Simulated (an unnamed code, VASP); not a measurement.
# Two plane-wave programs on ZrTa3

```xyz
4
Lattice="4.0162 0.0000 0.0000 0.0000 4.0162 0.0000 0.0000 0.0000 4.0162" Properties=species:S:1:pos:R:3 pbc="T T T"
Zr    0.0000    0.0000    0.0000
Ta    0.0000    2.0081    2.0081
Ta    2.0081    0.0000    2.0081
Ta    2.0081    2.0081    0.0000
```

Alike in both runs: task relaxation of cell and atoms; functional PBE; k mesh 4 × 4 × 4; occupations gaussian, width 0.1 eV; no spin polarisation.

```csv
,VASP,unnamed code
version,VASP 6.6.1,unnamed code
potentials or method,"VASP PAW PBE potentials, release 64 (Zr_sv, Ta_pv), cutoff 600 eV","scalar-relativistic, plane waves, PAW"
valence electrons in the cell,45,51
```

The unnamed code gave:

- gap on the k mesh at the Fermi level, each at its own relaxed structure (eV): none
- relaxed volume (Å³/atom): 19.84
- relaxed cell length with the largest relative difference (Å): 4.297

Problem. What did VASP give for the same quantities?

Solution. gap on the k mesh at the Fermi level, each at its own relaxed structure (eV): none; relaxed volume (Å³/atom): 19.90; relaxed cell length with the largest relative difference (Å): 4.301.

A gap of «none» marks a metal or a gap that the smearing closes. VASP's potentials hold 45 valence electrons a cell and the unnamed code's 51, so a difference there can come from the potentials and not from the codes.

The k mesh is coarse, so the values compare programs but aren't converged. Spin-orbit coupling is off throughout. Noted on VASP's run: the volume moved by over 15 %.

Run times:

- unnamed code: 6.8 s of wall time on 1 thread of an Arm Neoverse V2, started by `dft run input.yaml --threads 1 --pin off --max-ram 2560MiB --backend cpu --events-out ev --progress --plain --runs-dir out`.

Each time is that of a single run on a host shared with other jobs, which can slow it. The unnamed code's time covers its whole relaxation, of 5 steps. The unnamed code was a development build. These times show the scale of the cost.
